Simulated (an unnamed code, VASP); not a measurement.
## One calculation of NiO, two programs

The input INCAR:

```
SYSTEM = NiO
PREC     = Accurate       ! precision mode
ENCUT    = 700            ! plane-wave cutoff, eV
EDIFF    = 1E-7           ! SCF threshold, eV
ISMEAR   = -1             ! smearing method
SIGMA    = 0.05           ! smearing width, eV
LREAL    = .False.        ! projectors in reciprocal space
LASPH    = .True.         ! aspherical terms in the spheres
NELM     = 200            ! most SCF steps
ALGO     = Normal         ! electronic algorithm
ISIF     = 3              ! what is computed and relaxed
LWAVE    = .False.        ! write WAVECAR
LCHARG   = .False.        ! write CHGCAR
ISPIN    = 2              ! spin polarisation
MAGMOM   = 1 0            ! initial moments
LORBIT   = 11             ! projections on sites
LMAXMIX  = 4              ! l up to which the mixer works
GGA      = PE             ! functional
IVDW     = 13             ! dispersion correction
IBRION   = 2              ! ionic algorithm
NSW      = 60             ! ionic steps
EDIFFG   = -0.01          ! ionic threshold
GGA_COMPAT= .False.      
NELMIN   = 4
```

The input KPOINTS:

```
Automatic mesh
0
Gamma
  11 11 11
  0 0 0
```

File POSCAR:

```
NiO
1.0
    2.5046153800      0.0000000000      0.0000000000
    0.0000000000      2.5046153800      0.0000000000
    0.0000000000      0.0000000000      2.5046153800
Ni O
1 1
Direct
    0.0000000000      0.0000000000      0.0000000000
    0.5000000000      0.5000000000      0.5000000000
```

input.yaml

```yaml
crystal:
  lattice:
    - [2.50461538, 0.0, 0.0]
    - [0.0, 2.50461538, 0.0]
    - [0.0, 0.0, 2.50461538]
  atoms:
    - { symbol: Ni, position: [0.0, 0.0, 0.0], spin: 1.0 }
    - { symbol: O, position: [0.5, 0.5, 0.5] }
hamiltonian:
  xc: pbe
  pseudopotentials: { kind: paw }
  dispersion: d4
magnetization:
  spin_polarized: true
kpoints:
  mp_grid: { grid: [11, 11, 11] }
scf:
  occupations: { method: fermi_dirac, width: 0.05 }
output:
  forces: true
  stress: true
  eigenvalues: true
relax:
  f_tol: 0.01
  max_steps: 40
  cell: { stress_tol: 0.05 }
```

Alike in both runs: task relaxation of cell and atoms; functional PBE; dispersion D4; k mesh 11 × 11 × 11; occupations fermi-dirac, width 0.05 eV; collinear spin.

|  | VASP | unnamed code |
| --- | --- | --- |
| version | VASP 6.6.1 | unnamed code |
| potentials or method | VASP PAW PBE potentials, release 64 (Ni_sv_GW, O) | unnamed-code PAW |
| plane-wave cutoff (eV) | 700 | 420 |
| valence electrons in the cell | 24 | 24 |

|  | VASP | unnamed code | unnamed code less VASP |
| --- | --- | --- | --- |
| gap on the k mesh at the Fermi level, each at its own relaxed structure (eV) | none | none | - |
| net moment per atom (μB) | 0.00 | 0.98 | +0.976 |
| size of the moment on the site where the two differ most (μB) | 0.00 | 1.44 | +1.439 |
| relaxed volume (Å³/atom) | 8.53 | 8.79 | +0.258 |
| relaxed length of the cell vector where the two differ most in proportion (Å) | 2.574 | 2.600 | +0.0257 |

The net moments are unlike, so the other rows may belong to different states. Site moments also hang on the region over which each program counts them. A gap of «none» marks a metal or a gap that the smearing closes.

Noted on the unnamed code's run: the plane-wave basis is chosen anew once the cell has moved, so the energies of steps on either side of that aren't comparable.

Cost of the runs:

|  | VASP | unnamed code |
| --- | --- | --- |
| wall time | not given | 21 s |
| run on | 1 core | 2 threads |
| processor | Intel Xeon Platinum 8175M (Skylake/Cascade Lake) | Arm Neoverse V1 |
| launch command | `mpirun -np 1 vasp_std > vasp.out` | `dft run input.yaml --threads 2 --pin off --max-ram 5632MiB --backend cpu --events-out ev --progress --plain --runs-dir out` |

Each time is that of a single run on a host shared with other jobs, which can slow it. The unnamed code's time covers its whole relaxation, of 10 steps. The unnamed code was a development build.
